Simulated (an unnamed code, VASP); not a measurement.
## Pt: VASP beside the unnamed code

```
CELL_PARAMETERS angstrom
0.00000 2.07895 2.07895
2.07895 0.00000 2.07895
2.07895 2.07895 0.00000
ATOMIC_POSITIONS crystal
Pt 0.00000 0.00000 0.00000
```

Alike in both runs: task relaxation of cell and atoms; functional PBE; k mesh 8 × 8 × 8; occupations gaussian, width 0.1 eV; no spin polarisation.

```csv
,VASP,unnamed code
version,VASP 6.6.1,unnamed code
potentials or method,"VASP PAW PBE potentials, release 64 (Pt)","scalar-relativistic, plane waves, PAW"
plane-wave cutoff (eV),500,420
valence electrons in the cell,10,18
```

|  | VASP | unnamed code | unnamed code less VASP |
| --- | --- | --- | --- |
| gap on the k mesh at the Fermi level, each at its own relaxed structure (eV) | none | none | - |
| relaxed volume (Å³/atom) | 15.57 | 15.60 | +0.033 |
| relaxed length of the cell vector where the two differ most in proportion (Å) | 2.803 | 2.805 | +0.0020 |

A gap of «none» marks a metal or a gap that the smearing closes. VASP's potentials hold 10 valence electrons a cell and the unnamed code's 18, so a difference there can come from the potentials and not from the codes.

Spin-orbit coupling is off throughout.

Run times:

|  | VASP | unnamed code |
| --- | --- | --- |
| wall time | not given | 2.3 s |
| run on | 1 core | 1 thread |
| processor | Intel Xeon 8259CL | Intel Xeon Platinum 8488C (Sapphire Rapids) |
| launch command | `mpirun -np 1 vasp_std > vasp.out` | `dft run input.yaml --threads 1 --pin off --max-ram 2560MiB --backend cpu --events-out ev --progress --plain --runs-dir out` |

Each run was timed once on a host shared with other jobs, which can slow it. The unnamed code's time covers its whole relaxation, of 5 steps. The unnamed code was a development build.
